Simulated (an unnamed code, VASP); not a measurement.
# HfSi2N2 in VASP and in the unnamed code

```
Hf Si N
1.0
     2.90284    0.00000    0.00000
    -1.45142    2.51393    0.00000
     0.00000    0.00000   10.33647
Hf Si N
1 2 2
Direct
  0.00000 0.00000 0.00000
  0.66667 0.33333 0.74628
  0.33333 0.66667 0.25372
  0.66667 0.33333 0.31194
  0.33333 0.66667 0.68806
```

Change from the starting cell: species swapped into the BaCd2P2 type (P-3m1, No. 164).

Alike in both runs: functional PBE; k mesh 12 × 12 × 4; occupations gaussian, width 0.1 eV; no spin polarisation.

The unnamed code relaxed the structure, and its values are those at the end. VASP's run is a single point on that final structure, the one shown.

|  | VASP | unnamed code |
| --- | --- | --- |
| version | VASP 6.6.1 | unnamed code |
| potentials or method | VASP PAW PBE potentials, release 64 (Hf_pv, Si, N) | scalar-relativistic, plane waves, PAW |
| plane-wave cutoff (eV) | 520 | 420 |
| valence electrons in the cell | 28 | 44 |

|  | VASP | unnamed code | unnamed code less VASP |
| --- | --- | --- | --- |
| gap on the k mesh at the Fermi level (eV) | none | none | - |
| pressure (GPa) | -0.2 | 0.0 | +0.22 |
| rms of the force components (eV/Å) | 0.008 | 0.000 | -0.0079 |

A gap of «none» marks a metal or a gap that the smearing closes. VASP's potentials hold 28 valence electrons a cell and the unnamed code's 44, so a difference there can come from the potentials and not from the codes.

Neither program's run includes spin-orbit coupling.

Time and hardware:

- unnamed code: 254 s of wall time on 1 thread of an Intel Xeon at 2.5 GHz (Skylake/Cascade Lake), started by `dft run input.yaml --threads 1 --pin off --max-ram 2560MiB --backend cpu --events-out ev --progress --plain --runs-dir out`.

Each run was timed once on a shared host, so it is rough. The unnamed code's time covers its whole relaxation, of 12 steps. The unnamed code was a development build.
